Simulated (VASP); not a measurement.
Input of a VASP 6.6.1 run:

INCAR

```
PREC = Accurate
ENCUT = 520
EDIFF = 1E-6
ISMEAR = 0
SIGMA = 0.05
LREAL = False
LASPH = True
NELM = 100
ALGO = Normal
ISIF = 2
LWAVE = False
LCHARG = False
GGA = PS
NBANDS = 24
```

File KPOINTS:

```
Automatic mesh
0
Gamma
  9 9 2
```

POSCAR

```
LiH
1.0
    1.9895719486     -1.9895719486      0.0000000000
    1.9895719486      0.0000000000     -1.9895719486
    7.8716852538      7.8716852538      7.8716852538
Li H
6 6
Direct
    1.0000000000      0.0000000000      0.3791256671
    0.3333333333      0.3333333333      0.2106253706
    0.6666666667      0.6666666667      0.5476259635
    1.0000000000      1.0000000000      0.8846265565
    0.3333333333      0.3333333333      0.7161262600
    0.6666666667      0.6666666667      0.0421250741
    0.6666666667      0.6666666667      0.2948755188
    0.0000000000      0.0000000000      0.1263752224
    0.3333333333      0.3333333333      0.4633758153
    0.6666666667      0.6666666667      0.8003764083
    1.0000000000      1.0000000000      0.6318761118
    0.3333333333      0.3333333333      0.9688767047
```

Potentials or basis: VASP PAW PBE potentials, release 64 (Li_sv, H).

The run is started by

```bash
$ cat potpaw_PBE.64/Li_sv/POTCAR potpaw_PBE.64/H/POTCAR > POTCAR
$ mpirun -np 1 vasp_std > vasp.out
```

(1) Predict the band gap on the k mesh.

(2) Estimate the largest force.

Answers

(1) 3.01 eV.

(2) 0.407 eV/Å.

Caveat: the cell differs from its parent crystal (the distance across one plane changed); the PAW data sets were made with another functional, which shifts forces and pressure a little.

Time and hardware: a run of the PBEsol single point behind this (12 atoms in its input) took 42 s of wall time on one MPI rank of Intel Xeon Platinum 8488C (Sapphire Rapids). The host was shared with other jobs.
